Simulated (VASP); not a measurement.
Write the native input for VASP 6.6.1 that does the following.

| Item | Value |
| --- | --- |
| Task | single point |
| Functional | PBE0 |
| Potentials or basis | VASP PAW PBE potentials, release 64 (Ga_d, N) |
| Cutoff | 520 eV |
| k mesh | 8 × 8 × 8 |
| Occupations | fermi-dirac, width 0.05 eV |
| Spin | no spin polarisation |
| Dipole correction | no |
| Grid for exact exchange (PRECFOCK) | Normal |
| Further INCAR settings | ALGO = Normal; EDIFF = 1e-06; NBANDS = 16 |
| Share of exact exchange | 0.25 |

Crystal: GaN.

```
Ga N
1.0
     0.00000    2.25350    2.25350
     2.25350    0.00000    2.25350
     2.25350    2.25350    0.00000
Ga N
1 1
Cartesian
  0.0000 0.0000 0.0000
  1.1268 1.1268 1.1268
```

These files were run (other wordings do the same):

POSCAR

```
GaN
1.0
    0.0000000000      2.2535006075      2.2535006075
    2.2535006075      0.0000000000      2.2535006075
    2.2535006075      2.2535006075      0.0000000000
Ga N
1 1
Direct
    0.0000000000      0.0000000000      0.0000000000
    0.2500000000      0.2500000000      0.2500000000
```

INCAR.step1

```
ALGO     = Normal         # electronic algorithm
EDIFF    = 1E-5           # SCF threshold, eV
ENCUT    = 520            # plane-wave cutoff, eV
GGA      = PE             # functional
ISIF     = 2              # what is computed and relaxed
ISMEAR   = -1             # smearing method
KPAR     = 2            
LASPH    = True           # aspherical terms in the spheres
LCHARG   = False          # write CHGCAR
LREAL    = False          # projectors in reciprocal space
LWAVE    = True           # write WAVECAR
NBANDS   = 16             # bands
NELM     = 80             # most SCF steps
PREC     = Accurate       # precision mode
SIGMA    = 0.05           # smearing width, eV
```

INCAR.step2

```
AEXX     = 0.25           # exact-exchange fraction
ALGO     = Normal         # electronic algorithm
EDIFF    = 1E-6           # SCF threshold, eV
ENCUT    = 520            # plane-wave cutoff, eV
GGA      = PE             # functional
ISIF     = 2              # what is computed and relaxed
ISMEAR   = -1             # smearing method
ISTART   = 1            
KPAR     = 2            
LASPH    = True           # aspherical terms in the spheres
LCHARG   = False          # write CHGCAR
LHFCALC  = True           # exact exchange
LREAL    = False          # projectors in reciprocal space
LWAVE    = False          # write WAVECAR
NBANDS   = 16             # bands
NELM     = 80             # most SCF steps
PREC     = Accurate       # precision mode
PRECFOCK = Normal       
SIGMA    = 0.05           # smearing width, eV
```

KPOINTS

```
k-points
0
Gamma
  8 8 8
```

Potentials or basis: VASP PAW PBE potentials, release 64 (Ga_d, N).

Command:

```bash
$ cat potpaw_PBE.64/Ga_d/POTCAR potpaw_PBE.64/N/POTCAR > POTCAR
$ cp INCAR.step1 INCAR
$ mpirun -np 2 vasp_std > vasp.out
$ cp INCAR.step2 INCAR
$ mpirun -np 2 vasp_std > vasp.out
```

It gave:

```
Pressure               : -1.4 GPa
Band gap on the k mesh : 3.67 eV
```

Caveat: the PAW data sets were made with another functional, which shifts forces and pressure a little.

Wall time 32 min on 2 MPI ranks on Intel(R) Xeon(R) 6975P-C (Granite Rapids) (shared host), peak memory 0.16 GiB a rank.
